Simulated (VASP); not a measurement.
# ScAlN2 (P3m1) in VASP: single point with PBE

Aim: the single point of ScAlN2 with PBE.

Program: VASP 6.6.1. These are calculated values, not measurements. Logs are shortened: lines on timing, memory, paths and dates and some standing lists are left out, and cuts for length are marked.

### Step 1. The cell of the first run

The structure is trigonal, space group P3m1 (No. 156). The conventional cell has a = 3.322 Å, b = 3.322 Å, c = 5.167 Å, α = 90.00°, β = 90.00°, γ = 120.00°. Within 2.5 Å of Al (site symmetry 3m) lie 4 N at 1.88 to 1.98 Å. Within 2.7 Å of Sc (site symmetry 3m) lie 4 N at 2.02 to 2.16 Å. N (site symmetry 3m) has 1 Al at 1.88 Å and 3 Sc at 2.02 Å within 2.5 Å. N (site symmetry 3m) has 3 Al at 1.98 Å and 1 Sc at 2.16 Å within 2.6 Å.

### Step 2. Single point, PBE

Input file INCAR:

```
PREC     = Accurate       # precision mode
ENCUT    = 600            # plane-wave cutoff, eV
EDIFF    = 1E-6           # SCF threshold, eV
ISMEAR   = 0              # smearing method
SIGMA    = 0.01           # smearing width, eV
LREAL    = False          # projectors in reciprocal space
LASPH    = True           # aspherical terms in the spheres
NELM     = 120            # most SCF steps
ALGO     = Normal         # electronic algorithm
ISIF     = 2              # what is computed and relaxed
LWAVE    = False          # write WAVECAR
LCHARG   = False          # write CHGCAR
GGA      = PE             # functional
NBANDS   = 20             # bands
GGA_COMPAT= False
```

Input file KPOINTS:

```
Automatic mesh
0
Gamma
  9 9 4
```

Input file POSCAR:

```
ScAlN2
1.0
    3.3222976093      0.0000000000      0.0000000000
   -1.6611488047      2.8771941286      0.0000000000
    0.0000000000      0.0000000000      5.1666431187
Al Sc N
1 1 2
Direct
    0.3333333333      0.6666666667     -0.0010057902
    0.6666666667      0.3333333333      0.4856997081
    0.3333333333      0.6666666667      0.3620601104
    0.6666666667      0.3333333333      0.9032459717
```

Potentials or basis: VASP PAW PBE potentials, release 64 (Al, Sc_sv, N).

Run with:

```sh
$ cat potpaw_PBE.64/Al/POTCAR potpaw_PBE.64/Sc_sv/POTCAR potpaw_PBE.64/N/POTCAR > POTCAR
$ mpirun -np 1 vasp_std > vasp.out
```

OUTCAR:

```text
PREC = Accurate
   ENCUT = 600
   EDIFF = 1E-6
   ISMEAR = 0
   LREAL = False
   LASPH = True
   NELM = 120
   ISIF = 2
   GGA = PE

 ion  position               nearest neighbor table
   1  0.333  0.667  0.999-   3 1.88   4 1.98   4 1.98   4 1.98   2 3.16   2 3.16   2 3.16   2 3.27
                             2 3.27   2 3.27
   2  0.667  0.333  0.486-   3 2.02   3 2.02   3 2.02   4 2.16   1 3.16   1 3.16   1 3.16   1 3.27
                             1 3.27   1 3.27
   3  0.333  0.667  0.362-   1 1.88   2 2.02   2 2.02   2 2.02
   4  0.667  0.333  0.903-   1 1.98   1 1.98   1 1.98   2 2.16

  LATTYP: Found a hexagonal cell.
 ALAT       =     3.3222976093
 C/A-ratio  =     1.5551415696

  Lattice vectors:

 A1 = (   3.3222976093,   0.0000000000,   0.0000000000)
 A2 = (  -1.6611488047,   2.8771941286,   0.0000000000)
 A3 = (   0.0000000000,   0.0000000000,   5.1666431187)

Analysis of symmetry for initial positions (statically):
=====================================================================
 Subroutine PRICEL returns:
 Original cell was already a primitive cell.

 Routine SETGRP: Setting up the symmetry group for a
 hexagonal supercell.

 Subroutine GETGRP returns: Found  6 space group operations
 (whereof  6 operations were pure point group operations)
 out of a pool of 24 trial point group operations.

The static configuration has the point symmetry C_3v.

Analysis of symmetry for dynamics (positions and initial velocities):
=====================================================================
 Subroutine PRICEL returns:
 Original cell was already a primitive cell.

 Routine SETGRP: Setting up the symmetry group for a
 hexagonal supercell.

 Subroutine GETGRP returns: Found  6 space group operations
 (whereof  6 operations were pure point group operations)
 out of a pool of 24 trial point group operations.

The dynamic configuration has the point symmetry C_3v.

 Subroutine INISYM returns: Found  6 space group operations
 (whereof  6 operations are pure point group operations),
 and found     1 'primitive' translations

----------------------------------------------------------------------------------------

                                     Primitive cell

[... 90 lines left out ...]
   LSORBIT =      F    spin-orbit coupling
   LASPH  =      T    aspherical Exc in radial PAW
   ENCUT  =  600.0 eV  44.10 Ry    6.64 a.u.   6.64  6.64 10.32*2*pi/ulx,y,z
   NELM   =    120;   NELMIN=  2; NELMDL= -5     # of ELM steps
   EDIFF  = 0.1E-05   stopping-criterion for ELM
   LREAL  =      F    real-space projection
   EDIFFG = 0.1E-04   stopping-criterion for IOM
   NSW    =      0    number of steps for IOM
   IBRION =     -1    ionic relax: 0-MD 1-quasi-New 2-CG
   NFREE  =      0    steps in history (QN), initial steepest desc. (CG)
   ISIF   =      2    stress and relaxation
   ISYM   =      2    0-nonsym 1-usesym 2-fastsym
   POTIM  = 0.5000    time-step for ionic-motion
   TEBEG  =    0.0;   TEEND  =   0.0 temperature during run
   PSTRESS=    0.0 pullay stress
   NELECT =      24.0000    total number of electrons
   NUPDOWN=      -1.0000    fix difference up-down
   EMIN   =  10.00;   EMAX   =-10.00  energy-range for DOS
   EFERMI =   0.00;   METHOD = LEGACY
   ISMEAR =     0;   SIGMA  =   0.01  broadening in eV -4-tet -1-fermi 0-gaus
   EFERMI_NEDOS =   21; number of points for ismear=-14 and -15
   IALGO  =     38    algorithm
   IMIX   =      4    mixing-type and parameters
     AMIX     =   0.40;   BMIX     =  1.00
     AMIX_MAG =   1.60;   BMIX_MAG =  1.00
  volume/ion in A,a.u.               =      12.35        83.32
  Fermi-wavevector in a.u.,A,eV,Ry     =   1.287083  2.432234 22.539172  1.656582
  Thomas-Fermi vector in A             =   2.419119
   LORBIT       =      0    0 simple, 1 ext, 2 COOP (PROOUT), +10 PAW based schemes
   GGA     = PE    functional components
   LHFCALC =     F    Hartree Fock is set to
   AEXX    =    0.0000 exact exchange contribution
   IVDW    =     0    specifies the selected vdW correction
   LEPSILON=     F    determine dielectric tensor
   LRPA    =     F    only Hartree local field effects (RPA)
 non-spin polarized calculation
 Gauss-broadening in eV      SIGMA  =   0.01
  energy-cutoff  :      600.00
  volume of cell :       49.39
 maximum number of plane-waves:      1701
 NGX is ok and might be reduce to    28
   NGX = 13   NGY = 13   NGZ = 21

 number of electron      24.0000000 magnetization

 Free energy of the ion-electron system (eV)
  ---------------------------------------------------
  ext. energy  EPLUGINS =         0.00000000
  ---------------------------------------------------
  free energy    TOTEN  =       -32.38470626 eV

  energy without entropy =      -32.38470626  energy(sigma->0) =      -32.38470626

 E-fermi :   4.2630     XC(G=0): -10.6882

 val. band max:        4.1961593558   @ k =   0.3333   0.3333   0.5000
 cond. band min:       7.3986857097   @ k =   0.3333   0.3333   0.5000
 fundamental gap:      3.2025263539
 Fermi energy:         4.2629599053

 k-point     1 :       0.0000    0.0000    0.0000
  band No.  band energies     occupation
      1     -42.5960      2.00000
      2     -21.3780      2.00000
      3     -21.1716      2.00000
      4     -21.1716      2.00000
      5      -9.5127      2.00000
      6      -7.6651      2.00000
[... 541 lines left out ...]
     19      12.7571      0.00000
     20      13.9122      0.00000

 [... further k-points ...]

------------------------ aborting loop because EDIFF is reached ----------------------------------------

  FORCE on cell =-STRESS in cart. coord.  units (eV):
  Direction    XX          YY          ZZ          XY          YZ          ZX
  --------------------------------------------------------------------------------------
  -------------------------------------------------------------------------------------
  Total        0.9368673      0.9368673      0.9372792     -0.0000000      0.0000000      0.0000000
  in kB       30.3929258     30.3929258     30.4062885     -0.0000000      0.0000000      0.0000000
  external PRESSURE =      30.3973800 kB  Pullay stress =       0.0000000 kB

 VOLUME and BASIS-vectors are now :
 -----------------------------------------------------------------------------
  energy-cutoff  :      600.00
  volume of cell :       49.39
      direct lattice vectors                 reciprocal lattice vectors
     3.322297609  0.000000000  0.000000000     0.300996514  0.173780419  0.000000000
    -1.661148805  2.877194129  0.000000000     0.000000000  0.347560837  0.000000000
     0.000000000  0.000000000  5.166643119     0.000000000  0.000000000  0.193549269

 POSITION                                       TOTAL-FORCE (eV/Angst)
 -----------------------------------------------------------------------------------
     -0.00000      1.91813      5.16145        -0.000000     -0.000000     -0.127600
      1.66115      0.95906      2.50944         0.000000     -0.000000      0.079429
     -0.00000      1.91813      1.87064         0.000000     -0.000000      0.052128
      1.66115      0.95906      4.66675        -0.000000      0.000000     -0.003958
 -----------------------------------------------------------------------------------
    total drift:                               -0.000000      0.000000     -0.000657

  FREE ENERGIE OF THE ION-ELECTRON SYSTEM (eV)
  ---------------------------------------------------
  free  energy   TOTEN  =       -32.3847062558 eV

  energy  without entropy=      -32.3847062558  energy(sigma->0) =      -32.38470626
```

OSZICAR:

```text
N       E                     dE             d eps       ncg     rms          rms(c)
DAV:   1     0.270590471895E+03    0.27059E+03   -0.12954E+04  1720   0.136E+03
DAV:   2    -0.848719505614E+01   -0.27908E+03   -0.27028E+03  1784   0.401E+02
DAV:   3    -0.389669561746E+02   -0.30480E+02   -0.29770E+02  2564   0.128E+02
DAV:   4    -0.400027819442E+02   -0.10358E+01   -0.10331E+01  2596   0.249E+01
DAV:   5    -0.400136979136E+02   -0.10916E-01   -0.10912E-01  2132   0.226E+00    0.191E+01
DAV:   6    -0.324373093414E+02    0.75764E+01   -0.34483E+01  2828   0.494E+01    0.735E+00
DAV:   7    -0.324223885416E+02    0.14921E-01   -0.17765E+00  2512   0.126E+01    0.531E+00
DAV:   8    -0.323877695787E+02    0.34619E-01   -0.20891E-01  2736   0.508E+00    0.579E-01
DAV:   9    -0.323852987256E+02    0.24709E-02   -0.99693E-03  2716   0.118E+00    0.463E-01
DAV:  10    -0.323848670471E+02    0.43168E-03   -0.12586E-02  2748   0.111E+00    0.167E-01
DAV:  11    -0.323847160819E+02    0.15097E-03   -0.93647E-04  2392   0.243E-01    0.682E-02
DAV:  12    -0.323847040259E+02    0.12056E-04   -0.21173E-04  2752   0.150E-01    0.105E-02
DAV:  13    -0.323847056796E+02   -0.16537E-05   -0.10905E-05  2544   0.324E-02    0.495E-03
DAV:  14    -0.323847062558E+02   -0.57621E-06   -0.90894E-07  1476   0.925E-03
   1 F= -.32384706E+02 E0= -.32384706E+02  d E =-.145321E-23
```

stdout:

```text
POSCAR found type information on POSCAR AlScN
 POSCAR found :  3 types and       4 ions
 scaLAPACK will be used
 LDA part: xc-table for (Slater+PW92), standard interpolation
 POSCAR, INCAR and KPOINTS ok, starting setup
 FFT: planning ... GRIDC
 FFT: planning ... GRID_SOFT
 FFT: planning ... GRID
 WAVECAR not read
 entering main loop
```

Run time: 65 s. Hardware: 1 thread of AMD EPYC (Zen 3), shared host; peak memory 0.18 GiB.

What came out:

- Free energy: -32.3847 eV
- Pressure: 3.0 GPa
- Largest force: 0.128 eV/Å
- Band gap on the k mesh: 3.20 eV

Forces in eV/Å, atoms in the order of the input:
```
Al   0.000  0.000 -0.128
Sc   0.000  0.000  0.079
N    0.000  0.000  0.052
N    0.000  0.000 -0.004
```

Caveat: the cell stands under pressure. A k mesh can miss the band edges.
